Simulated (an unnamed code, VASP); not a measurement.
**NbSi2 in VASP and in the unnamed code**

INCAR

```
SYSTEM = NbSi2
ALGO = Normal
EDIFF = 1E-7
ENCUT = 520
GGA = PE
ISIF = 2
ISMEAR = 0
LASPH = .TRUE.
LCHARG = .FALSE.
LREAL = .FALSE.
LWAVE = .FALSE.
NBANDS = 42
NELM = 80
PREC = Accurate
SIGMA = 0.05
```

KPOINTS

```
k-points
0
G
  9 9 6
  0 0 0
```

File POSCAR:

```
NbSi2
1.0
    4.8190000000      0.0000000000      0.0000000000
   -2.4095000000      4.1733764208      0.0000000000
    0.0000000000      0.0000000000      6.5920000000
Nb Si
3 6
Direct
    0.5000000000      0.0000000000      0.5000000000
    0.5000000000      0.5000000000      0.8333333333
    0.0000000000      0.5000000000      0.1666666667
    0.1599000000      0.3198000000      0.5000000000
    0.8401000000      0.1599000000      0.8333333333
    0.6802000000      0.8401000000      0.1666666667
    0.8401000000      0.6802000000      0.5000000000
    0.1599000000      0.8401000000      0.8333333333
    0.3198000000      0.1599000000      0.1666666667
```

Input for the unnamed code:

```yaml
crystal:
  lattice:
    - [4.819, 0.0, 0.0]
    - [-2.4095, 4.1733764208, 0.0]
    - [0.0, 0.0, 6.592]
  atoms:
    - { symbol: Nb, position: [0.5, 0.0, 0.5] }
    - { symbol: Nb, position: [0.5, 0.5, 0.8333333333] }
    - { symbol: Nb, position: [0.0, 0.5, 0.1666666667] }
    - { symbol: Si, position: [0.1599, 0.3198, 0.5] }
    - { symbol: Si, position: [0.8401, 0.1599, 0.8333333333] }
    - { symbol: Si, position: [0.6802, 0.8401, 0.1666666667] }
    - { symbol: Si, position: [0.8401, 0.6802, 0.5] }
    - { symbol: Si, position: [0.1599, 0.8401, 0.8333333333] }
    - { symbol: Si, position: [0.3198, 0.1599, 0.1666666667] }
basis:
  ecutwfc: 420
  fft_grid_basis: typed
kpoints:
  mp_grid: { grid: [9, 9, 6] }
hamiltonian:
  xc: pbe
  pseudopotentials: { kind: paw }
scf:
  occupations: { method: gaussian, width: 0.05 }
output:
  forces: true
  stress: true
  eigenvalues: true
  bader: true
  write_density: true
  volumetric_format: npy
  elf: true
```

Alike in both runs: task single point; functional PBE; k mesh 9 × 9 × 6; occupations gaussian, width 0.05 eV; no spin polarisation.

|  | VASP | unnamed code |
| --- | --- | --- |
| version | VASP 6.6.1 | unnamed code |
| potentials or method | VASP PAW PBE potentials, release 64 (Nb_sv, Si) | scalar-relativistic, plane waves, PAW |
| plane-wave cutoff (eV) | 520 | 420 |
| valence electrons in the cell | 63 | 63 |

The unnamed code gave:

| Item | Value |
| --- | --- |
| gap on the k mesh at the Fermi level (eV) | none |
| pressure (GPa) | 0.2 |
| traceless stress, the component that is largest in VASP (GPa) | 1.13 |
| rms of the force components (eV/Å) | 0.042 |

Which values does VASP return?

gap on the k mesh at the Fermi level (eV): none; pressure (GPa): 0.0; traceless stress, the component that is largest in VASP (GPa): 1.10; rms of the force components (eV/Å): 0.042.

Atom by atom the forces differ by 0.000 eV/Å (rms over components). A gap of «none» marks a metal or a gap that the smearing closes. With one functional, cell and mesh, what is left measures potentials, basis and numerics.

Cost of the runs:

- unnamed code: 89 s of wall time on 2 threads of an Arm Neoverse N1, started by `dft run input.yaml --threads 2 --pin off --max-ram 4096MiB --backend cpu --events-out ev --progress --plain --runs-dir out`.

Each time is that of a single run on a host shared with other jobs, which can slow it. A time includes anything else that the run computed. The unnamed code was a development build. These times show the scale of the cost.
